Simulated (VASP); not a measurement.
## CoSn2: single point with PBEsol

The system is CoSn2.

```
CELL_PARAMETERS angstrom
-3.13550 3.13550 2.70698
3.13550 -3.13550 2.70698
3.13550 3.13550 -2.70698
ATOMIC_POSITIONS crystal
Sn 0.83381 0.66619 0.50000
Sn 0.33381 0.83381 0.16763
Sn 0.16619 0.33381 0.50000
Sn 0.66619 0.16619 0.83237
Co 0.75000 0.75000 0.00000
Co 0.25000 0.25000 0.00000
```

```json
{
  "Program": "VASP 6.6.1",
  "Task": "single point",
  "Functional": "PBEsol",
  "Potentials or basis": "VASP PAW PBE potentials, release 64 (Sn_d, Co)",
  "Cutoff": "520 eV",
  "k mesh": "7 × 7 × 7",
  "Occupations": "fermi-dirac, width 0.05 eV",
  "Spin": "collinear spin, ferromagnetic start",
  "Starting moments": "[0.0, 0.0, 0.0, 0.0, 2.0, 2.0] μB"
}
```

```json
{
  "Pressure": "-0.1 GPa",
  "Largest force": "0.005 eV/Å",
  "Band gap on the k mesh": "zero (filled and empty bands overlap)",
  "Net moment": "0.00 μB per cell",
  "Valence electrons inside the program's atomic spheres": "Sn 12.36; Co 8.28"
}
```

Forces on the atoms (eV/Å):
```
Sn   0.003 -0.003  0.000
Sn  -0.003 -0.003  0.000
Sn  -0.003  0.003  0.000
Sn   0.003  0.003  0.000
Co   0.000  0.000  0.000
Co   0.000  0.000  0.000
```

Levels at points of the mesh, in eV from the Fermi level:
Spin up:
```
           k point  band 33  band 34  band 35  band 36  band 37  band 38  band 39  band 40  band 41  band 42
(0.00, 0.00, 0.00)    -1.96    -1.32    -1.16    -1.07    -0.61    -0.61     0.42     0.49     0.49     0.66
```
Spin down:
```tsv
k point	band 34	band 35	band 36	band 37	band 38	band 39	band 40	band 41
(0.00, 0.00, 0.00)	-1.32	-1.16	-1.07	-0.61	-0.61	0.42	0.49	0.49
```

Run time: 4.9 min on 1 thread of Intel(R) Xeon(R) 6975P-C (Granite Rapids) (shared host), peak memory 0.48 GiB.

Caveat: the starting moments collapsed, and a magnetic state may lie lower; the PAW data sets were made with another functional, which shifts forces and pressure a little; spin-orbit coupling is left out, which moves the levels of the heavy elements.
